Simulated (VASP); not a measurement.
Wanted: the native input for a VASP 6.6.1 run.

```
Task                   : single point
Functional             : PBE
Potentials or basis    : VASP PAW PBE potentials, release 64 (Li_sv, Nb_sv, O)
Cutoff                 : 520 eV
k mesh                 : 6 × 6 × 6
Occupations            : gaussian, width 0.02 eV
Spin                   : no spin polarisation
Dipole correction      : no
Further INCAR settings : ALGO = Normal; EDIFF = 1e-07; NBANDS = 45
```

The structure of LiNbO3 lies in POSCAR:

```
LiNbO3
1.0
    2.4806287297      1.4321916649      4.4978588337
   -2.4806287297      1.4321916649      4.4978588337
    0.0000000000     -2.8643833297      4.4978588337
Li Nb O
2 2 6
Direct
    0.2852909616      0.2852909616      0.2852909616
    0.7852909616      0.7852909616      0.7852909616
   -0.0002786647     -0.0002786647     -0.0002786647
    0.4997213353      0.4997213353      0.4997213353
    0.0919300600      0.3831488013      0.7117238420
    0.7117238420      0.0919300600      0.3831488013
    0.3831488013      0.7117238420      0.0919300600
    0.2117238420      0.8831488013      0.5919300600
    0.8831488013      0.5919300600      0.2117238420
    0.5919300600      0.2117238420      0.8831488013
```

These files were run (other wordings do the same):

INCAR

```
ALGO     = Normal         # electronic algorithm
EDIFF    = 1E-7           # SCF threshold, eV
ENCUT    = 520            # plane-wave cutoff, eV
GGA      = PE             # functional
ISIF     = 2              # what is computed and relaxed
ISMEAR   = 0              # smearing method
LASPH    = T              # aspherical terms in the spheres
LCHARG   = F              # write CHGCAR
LREAL    = F              # projectors in reciprocal space
LWAVE    = F              # write WAVECAR
NBANDS   = 45             # bands
NELM     = 80             # most SCF steps
PREC     = Accurate       # precision mode
SIGMA    = 0.02           # smearing width, eV
```

KPOINTS

```
k-points
0
Gamma
  6 6 6
```

Potentials or basis: VASP PAW PBE potentials, release 64 (Li_sv, Nb_sv, O).

Run with:

```console
$ cat potpaw_PBE.64/Li_sv/POTCAR potpaw_PBE.64/Nb_sv/POTCAR potpaw_PBE.64/O/POTCAR > POTCAR
$ mpirun -np 1 vasp_std > vasp.out
```

It gave:

| Item | Value |
| --- | --- |
| Largest force | 0.029 eV/Å |
| Band gap on the k mesh | 3.65 eV (least direct gap 3.71 eV) |

It took 2.7 min on 1 thread of Intel(R) Xeon(R) Platinum 8375C CPU @ 2.90GHz (Ice Lake), on a shared host, peak memory 0.3 GiB.
